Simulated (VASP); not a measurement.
The system is Na2MoO4.

```
Mo Na O
1.0
     0.00000    4.55444    4.55444
     4.55444    0.00000    4.55444
     4.55444    4.55444    0.00000
Mo Na O
2 4 8
Direct
  0.75000 0.75000 0.75000
  0.50000 0.50000 0.50000
  0.12500 0.62500 0.12500
  0.12500 0.12500 0.62500
  0.62500 0.12500 0.12500
  0.12500 0.12500 0.12500
  0.86229 0.86229 0.41313
  0.38771 0.83687 0.38771
  0.86229 0.86229 0.86229
  0.83687 0.38771 0.38771
  0.86229 0.41313 0.86229
  0.38771 0.38771 0.83687
  0.41313 0.86229 0.86229
  0.38771 0.38771 0.38771
```

| Property | Result |
| --- | --- |
| Program | VASP 6.6.1 |
| Task | relaxation of cell and atoms |
| Functional | LDA |
| Potentials or basis | VASP PAW LDA potentials, release 64 (Mo_sv, Na_pv, O) |
| Cutoff | 600 eV |
| k mesh | 3 × 3 × 3 |
| Occupations | gaussian, width 0.01 eV |
| Spin | no spin polarisation |

At the start: pressure -3.3 GPa; volume 13.50 Å³/atom.

Problem. Where does the relaxation end?

Solution. Over 8 steps the energy falls by 11.7 meV/atom and the volume is 12.60 Å³/atom (-6.6 %); space group Fd-3m (No. 227, to 0.1 Å) before and after.

Step by step:
| step | energy change (eV) | largest force (eV/Å) | pressure (GPa) | volume (Å³) |
| --- | --- | --- | --- | --- |
| 1 | 0.0000 | 0.1704 | -3.27 | 188.94 |
| 2 | -0.0887 | 0.7655 | 0.89 | 181.50 |
| 3 | -0.0889 | 0.8036 | 1.17 | 181.05 |
| 4 | -0.1392 | 0.4787 | 0.79 | 178.85 |
| 5 | -0.1635 | 0.0086 | 0.35 | 175.66 |
| 6 | -0.1638 | 0.0529 | 0.39 | 175.96 |
| 7 | -0.1643 | 0.0133 | 0.07 | 176.39 |
| 8 | -0.1644 | 0.0056 | 0.02 | 176.47 |

Final structure:
```yaml
crystal:
  lattice:
    - [0.00000, 4.45191, 4.45191]
    - [4.45191, 0.00000, 4.45191]
    - [4.45191, 4.45191, 0.00000]
  atoms:
    - { symbol: Mo, position: [0.75000, 0.75000, 0.75000] }
    - { symbol: Mo, position: [0.50000, 0.50000, 0.50000] }
    - { symbol: Na, position: [0.12500, 0.62500, 0.12500] }
    - { symbol: Na, position: [0.12500, 0.12500, 0.62500] }
    - { symbol: Na, position: [0.62500, 0.12500, 0.12500] }
    - { symbol: Na, position: [0.12500, 0.12500, 0.12500] }
    - { symbol: O, position: [0.86469, 0.86469, 0.40594] }
    - { symbol: O, position: [0.38531, 0.84406, 0.38531] }
    - { symbol: O, position: [0.86469, 0.86469, 0.86469] }
    - { symbol: O, position: [0.84406, 0.38531, 0.38531] }
    - { symbol: O, position: [0.86469, 0.40594, 0.86469] }
    - { symbol: O, position: [0.38531, 0.38531, 0.84406] }
    - { symbol: O, position: [0.40594, 0.86469, 0.86469] }
    - { symbol: O, position: [0.38531, 0.38531, 0.38531] }
```

The LDA cell relaxation behind this (14 atoms in its input) needed 7.6 min (wall time) on one MPI rank of Intel Xeon Platinum 8488C (Sapphire Rapids). Command: `mpirun -np 1 vasp_std > vasp.out`. The host was shared with other jobs.
